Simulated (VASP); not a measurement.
# Br (C2/c) in VASP: further runs, part 2 of 2

VASP 6.6.1. Earlier steps stand in the parts before.

## (3) Single point, PBE+D3(BJ)

The input, INCAR:

```
  PREC = Accurate
  ENCUT = 520
  EDIFF = 1E-7
  ISMEAR = 0
  SIGMA = 0.02
  LREAL = False
  LASPH = True
  NELM = 60
  ALGO = Normal
  ISIF = 2
  LWAVE = False
  LCHARG = False
  GGA = PE
  IVDW = 12
  NBANDS = 38
```

The input, KPOINTS:

```
regular mesh
0
Gamma
  4 8 4
```

The input, POSCAR:

```
Br
1.0
    6.9880430143      0.0000000000      0.0000000000
    0.0000000000      4.1514961186      0.0000000000
   -0.5143702882      0.0000000000      8.5728381361
Br
8
Direct
    0.5001171993      0.3496652641      0.1190631247
    0.4998828007      0.8496652641      0.3809368753
    0.4998828007      0.6503347359      0.8809368753
    0.5001171993      0.1503347359      0.6190631247
    0.0001171993      0.8496652641      0.1190631247
   -0.0001171993      0.3496652641      0.3809368753
   -0.0001171993      0.1503347359      0.8809368753
    0.0001171993      0.6503347359      0.6190631247
```

Potentials or basis: VASP PAW PBE potentials, release 64 (Br).

Run with:

```sh
$ cat potpaw_PBE.64/Br/POTCAR > POTCAR
$ mpirun -np 1 vasp_std > vasp.out
```

OUTCAR:

```text
PREC = Accurate
   ENCUT = 520
   EDIFF = 1E-7
   ISMEAR = 0
   LREAL = False
   LASPH = True
   NELM = 60
   ISIF = 2
   GGA = PE
   IVDW = 12
 IVDW          = 12

 ion  position               nearest neighbor table
   1  0.500  0.350  0.119-   3 2.40
   2  0.500  0.850  0.381-   4 2.40
   3  0.500  0.650  0.881-   1 2.40
   4  0.500  0.150  0.619-   2 2.40
   5  0.000  0.850  0.119-   7 2.40
   6  1.000  0.350  0.381-   8 2.40
   7  1.000  0.150  0.881-   5 2.40
   8  0.000  0.650  0.619-   6 2.40

  LATTYP: Found a simple monoclinic cell.
 ALAT       =     6.9880430143
 B/A-ratio  =     0.5940856560
 C/A-ratio  =     1.2289929189
 COS(beta)  =    -0.0598922907

  Lattice vectors:

 A1 = (   6.9880430143,   0.0000000000,   0.0000000000)
 A2 = (   0.0000000000,   4.1514961186,   0.0000000000)
 A3 = (  -0.5143702882,   0.0000000000,   8.5728381361)

Analysis of symmetry for initial positions (statically):
=====================================================================
 Subroutine PRICEL returns following result:

  LATTYP: Found a base centered monoclinic cell.
 ALAT       =     6.9880430143
 B/A-ratio  =     0.5940856560
 C/A-ratio  =     1.2289929189
 COS(beta)  =    -0.0598922907

  Lattice vectors:

 A1 = (   3.4940215071,  -2.0757480593,   0.0000000000)
 A2 = (   3.4940215071,   2.0757480593,   0.0000000000)
 A3 = (  -0.5143702882,   0.0000000000,   8.5728381361)

   2 primitive cells build up your supercell.

 Routine SETGRP: Setting up the symmetry group for a
 simple monoclinic supercell.

[... 153 lines left out ...]
   EFERMI_NEDOS =   21; number of points for ismear=-14 and -15
   IALGO  =     38    algorithm
   IMIX   =      4    mixing-type and parameters
     AMIX     =   0.40;   BMIX     =  1.00
     AMIX_MAG =   1.60;   BMIX_MAG =  1.00
  volume/ion in A,a.u.               =      31.09       209.79
  Fermi-wavevector in a.u.,A,eV,Ry     =   0.995962  1.882094 13.496154  0.991939
  Thomas-Fermi vector in A             =   2.128017
   LORBIT       =      0    0 simple, 1 ext, 2 COOP (PROOUT), +10 PAW based schemes
   GGA     = PE    functional components
   LHFCALC =     F    Hartree Fock is set to
   AEXX    =    0.0000 exact exchange contribution
   IVDW    =    12    specifies the selected vdW correction
   LEPSILON=     F    determine dielectric tensor
   LRPA    =     F    only Hartree local field effects (RPA)
 non-spin polarized calculation
 Gauss-broadening in eV      SIGMA  =   0.02
  energy-cutoff  :      520.00
  volume of cell :      248.71
 maximum number of plane-waves:      6723
 NGX is ok and might be reduce to    54

 number of electron      56.0000005 magnetization

 Free energy of the ion-electron system (eV)
  ---------------------------------------------------
  ext. energy  EPLUGINS =         0.00000000
  ---------------------------------------------------
  free energy    TOTEN  =       -12.92052744 eV

  energy without entropy =      -12.92052744  energy(sigma->0) =      -12.92052744

 E-fermi :   0.4962     XC(G=0):  -8.2814

 val. band max:        0.3855272463   @ k =   0.0000   0.0000   0.0000
 cond. band min:       1.7159285472   @ k =   0.0000   0.1250   0.0000
 fundamental gap:      1.3304013010
 Fermi energy:         0.4961514448

 k-point     1 :       0.0000    0.0000    0.0000
  band No.  band energies     occupation
      1     -15.5228      2.00000
      2     -15.2875      2.00000
      3     -14.8475      2.00000
      4     -14.6870      2.00000
      5     -13.3942      2.00000
      6     -13.1966      2.00000
[... 973 lines left out ...]
     37       8.9053      0.00000
     38       8.9339      0.00000

 [... further k-points ...]

------------------------ aborting loop because EDIFF is reached ----------------------------------------

 Edisp (eV)   -1.85327

 E8    (eV) :    -0.7340

  FORCE on cell =-STRESS in cart. coord.  units (eV):
  Direction    XX          YY          ZZ          XY          YZ          ZX
  --------------------------------------------------------------------------------------
  -------------------------------------------------------------------------------------
  Total       0.07795    -0.06363     0.02062     0.00000     0.00000     0.26517
  in kB       0.50213    -0.40991     0.13283     0.00000     0.00000     1.70823
  external pressure =        0.08 kB  Pullay stress =        0.00 kB

 VOLUME and BASIS-vectors are now :
 -----------------------------------------------------------------------------
  energy-cutoff  :      520.00
  volume of cell :      248.71
      direct lattice vectors                 reciprocal lattice vectors
     6.988043014  0.000000000  0.000000000     0.143101581  0.000000000  0.008586095
     0.000000000  4.151496119  0.000000000     0.000000000  0.240877017  0.000000000
    -0.514370288  0.000000000  8.572838136     0.000000000  0.000000000  0.116647484

 POSITION                                       TOTAL-FORCE (eV/Angst)
 -----------------------------------------------------------------------------------
      3.43360      1.45163      1.02071        -0.000443     -0.003181      0.006790
      3.29726      3.52738      3.26571         0.000443     -0.003181     -0.006790
      3.04007      2.69986      7.55213         0.000443      0.003181     -0.006790
      3.17641      0.62411      5.30713        -0.000443      0.003181      0.006790
     -0.06042      3.52738      1.02071        -0.000443     -0.003181      0.006790
      6.79128      1.45163      3.26571         0.000443     -0.003181     -0.006790
      6.53410      0.62411      7.55213         0.000443      0.003181     -0.006790
     -0.31761      2.69986      5.30713        -0.000443      0.003181      0.006790
 -----------------------------------------------------------------------------------
    total drift:                               -0.000000      0.000000     -0.000000

  FREE ENERGIE OF THE ION-ELECTRON SYSTEM (eV)
  ---------------------------------------------------
  free  energy   TOTEN  =       -14.7738013890 eV

  energy  without entropy=      -14.7738013890  energy(sigma->0) =      -14.77380139
```

OSZICAR:

```text
N       E                     dE             d eps       ncg     rms          rms(c)
DAV:   1     0.385198356279E+03    0.38520E+03   -0.23284E+04  3800   0.124E+03
DAV:   2     0.198337734984E+02   -0.36536E+03   -0.35808E+03  5266   0.214E+02
DAV:   3    -0.132071317025E+02   -0.33041E+02   -0.32864E+02  4630   0.736E+01
DAV:   4    -0.136016377964E+02   -0.39451E+00   -0.39408E+00  4504   0.952E+00
DAV:   5    -0.136058085762E+02   -0.41708E-02   -0.41701E-02  4538   0.995E-01    0.159E+01
DAV:   6    -0.131021376029E+02    0.50367E+00   -0.34686E-01  4376   0.253E+00    0.103E+01
DAV:   7    -0.129353139433E+02    0.16682E+00   -0.76763E-01  4190   0.373E+00    0.775E-01
DAV:   8    -0.129202633714E+02    0.15051E-01   -0.89719E-02  4232   0.129E+00    0.397E-01
DAV:   9    -0.129204328407E+02   -0.16947E-03   -0.19562E-03  4372   0.207E-01    0.154E-01
DAV:  10    -0.129205213664E+02   -0.88526E-04   -0.23040E-04  4632   0.684E-02    0.823E-02
DAV:  11    -0.129205268897E+02   -0.55234E-05   -0.41181E-05  4404   0.277E-02    0.139E-02
DAV:  12    -0.129205270806E+02   -0.19088E-06   -0.62689E-06  4418   0.106E-02    0.115E-02
DAV:  13    -0.129205273123E+02   -0.23173E-06   -0.17979E-06  4518   0.602E-03    0.908E-03
DAV:  14    -0.129205274478E+02   -0.13549E-06   -0.71441E-07  4334   0.363E-03    0.424E-03
DAV:  15    -0.129205274447E+02    0.30936E-08   -0.74282E-08  2698   0.128E-03
   1 F= -.14773801E+02 E0= -.14773801E+02  d E =-.481251E-17
```

Run time: 5.3 min. Hardware: 1 thread of Intel Xeon Platinum 8488C (Sapphire Rapids), shared host; peak memory 0.51 GiB.

Results:

- Free energy: -14.7738 eV
- Pressure: 0.0 GPa
- Largest force: 0.008 eV/Å
- Band gap on the k mesh: 1.33 eV
- Dispersion energy per atom: -0.232 eV

Forces in eV/Å, atoms in the order of the input:
```
Br   0.000 -0.003  0.007
Br   0.000 -0.003 -0.007
Br   0.000  0.003 -0.007
Br   0.000  0.003  0.007
Br   0.000 -0.003  0.007
Br   0.000 -0.003 -0.007
Br   0.000  0.003 -0.007
Br   0.000  0.003  0.007
```

A k mesh can miss the band edges. A hybrid or GW would open this gap; PBE tends to underestimate it.
